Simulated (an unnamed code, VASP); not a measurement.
## One calculation of MgTl, two programs

The input INCAR:

```
PREC = Accurate
ENCUT = 520
EDIFF = 1E-8
ISMEAR = -1
SIGMA = 0.05
LREAL = F
LASPH = T
NELM = 80
ALGO = Normal
ISIF = 2
LWAVE = F
LCHARG = F
GGA = CA
LEFG = T
NBANDS = 14
```

Contents of KPOINTS:

```
Automatic mesh
0
Gamma
  9 9 9
```

POSCAR

```
MgTl
1.0
    3.5986500000      0.0000000000      0.0000000000
    0.0000000000      3.5986500000      0.0000000000
    0.0000000000      0.0000000000      3.6350000000
Mg Tl
1 1
Direct
    0.0000000000      0.0000000000      0.0000000000
    0.5000000000      0.5000000000      0.5000000000
```

Input for the unnamed code:

```yaml
crystal:
  lattice:
    - [3.59865, 0.0, 0.0]
    - [0.0, 3.59865, 0.0]
    - [0.0, 0.0, 3.635]
  atoms:
    - { symbol: Mg, position: [0.0, 0.0, 0.0] }
    - { symbol: Tl, position: [0.5, 0.5, 0.5] }
kpoints:
  mp_grid: { grid: [9, 9, 9] }
scf:
  occupations: { method: fermi_dirac, width: 0.05 }
hamiltonian:
  xc: lda
  pseudopotentials: { kind: all_electron, datasets: crystal }
output:
  forces: true
  stress: true
  eigenvalues: true
  efg: { contact_densities: true }
```

Change from the starting cell: equal xx and yy strain of -1 %, crystal datasets.

Alike in both runs: task electric field gradients; functional LDA; k mesh 9 × 9 × 9; occupations fermi-dirac, width 0.05 eV; no spin polarisation.

|  | VASP | unnamed code |
| --- | --- | --- |
| version | VASP 6.6.1 | unnamed code |
| potentials or method | VASP PAW LDA potentials, release 64 (Mg, Tl_d), cutoff 520 eV | all-electron PAW with datasets made for the crystal, scalar-relativistic |

VASP gave:

| Quantity | Value |
| --- | --- |
| pressure (GPa) | -2.0 |
| traceless stress, the component that is largest in VASP (GPa) | 0.24 |
| size of Vzz on the site where it differs most (V/Å²) | 12.0 |

**Question.** Estimate the unnamed code's values.

**Answer.** Pressure (GPa): -1.7; traceless stress, the component that is largest in VASP (GPa): 0.24; size of Vzz on the site where it differs most (V/Å²): 12.6.

LDA's correlation is that of Perdew and Zunger in VASP and of Perdew and Wang (1992) in the unnamed code. The unnamed code ran all-electron here, and VASP with PAW potentials.

Neither program's run includes spin-orbit coupling.

Run times:

- unnamed code: 8 s of wall time on 1 thread of an Arm Neoverse V1, started by `dft run input.yaml --threads 1 --pin off --max-ram 3072MiB --backend cpu --events-out ev --progress --plain --runs-dir out`.

Each time is that of a single run on a host shared with other jobs, which can slow it. A run may also have computed things that aren't shown. The unnamed code was a development build.
